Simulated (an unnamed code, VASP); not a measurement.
## Li2S in VASP and in the unnamed code

File INCAR:

```
SYSTEM = Li2S
ALGO = Normal
EDIFF = 1E-6
ENCUT = 750
GGA = PE
GGA_COMPAT = .FALSE.
ISIF = 2
ISMEAR = -1
ISYM = 0
LASPH = .TRUE.
LCHARG = .FALSE.
LREAL = .FALSE.
LWAVE = .FALSE.
NBANDS = 13
NELM = 120
PREC = Accurate
SIGMA = 0.1
```

File KPOINTS:

```
k-points
0
G
  5 5 5
  0 0 0
```

The input POSCAR:

```
Li2S
1.0
    0.0000000000      2.9191710000      2.9191710000
    2.9191710000      0.0000000000      2.9191710000
    2.9191710000      2.9191710000      0.0000000000
Li S
2 1
Direct
    0.2500000000      0.2500000000      0.2500000000
    0.7500000000      0.7500000000      0.7500000000
    0.0000000000      0.0000000000      0.0000000000
```

Input for the unnamed code:

```yaml
crystal:
  lattice:
    - [0.0, 2.919171, 2.919171]
    - [2.919171, 0.0, 2.919171]
    - [2.919171, 2.919171, 0.0]
  atoms:
    - { symbol: Li, position: [0.25, 0.25, 0.25] }
    - { symbol: Li, position: [0.75, 0.75, 0.75] }
    - { symbol: S, position: [0.0, 0.0, 0.0] }
  symmetry: { detect: false }
kpoints:
  mp_grid: { grid: [5, 5, 5], shift: [0, 0, 0] }
magnetization:
  spin_polarized: false
scf:
  occupations: { method: fermi_dirac }
hamiltonian:
  pseudopotentials: { kind: paw }
  xc: pbe
basis:
  ecutwfc: 420
output:
  forces: true
  stress: true
  eigenvalues: true
  write_density: true
  write_potential: true
  elf: true
  volumetric_format: npy
```

Alike in both runs: task single point; functional PBE; k mesh 5 × 5 × 5; no spin polarisation.

|  | VASP | unnamed code |
| --- | --- | --- |
| version | VASP 6.6.1 | unnamed code |
| potentials or method | VASP PAW PBE potentials, release 64 (Li_sv, S), cutoff 750 eV | PAW plane waves |
| occupations | fermi-dirac, width 0.1 eV | fermi-dirac |
| valence electrons in the cell | 12 | 12 |

|  | VASP | unnamed code | unnamed code less VASP |
| --- | --- | --- | --- |
| gap on the k mesh at the Fermi level (eV) | 3.68 | 3.69 | +0.005 |
| pressure (GPa) | -2.7 | -2.4 | +0.21 |

Time and hardware:

- unnamed code: 1.9 s of wall time on 1 thread of an Intel Xeon 6975P-C (Granite Rapids), started by `dft run input.yaml --threads 1 --pin off --max-ram 2560MiB --backend cpu --events-out ev --progress --plain --runs-dir out`.

Each time is that of a single run on a shared host, so it is rough. A run may also have computed things that aren't shown. The unnamed code was a development build.
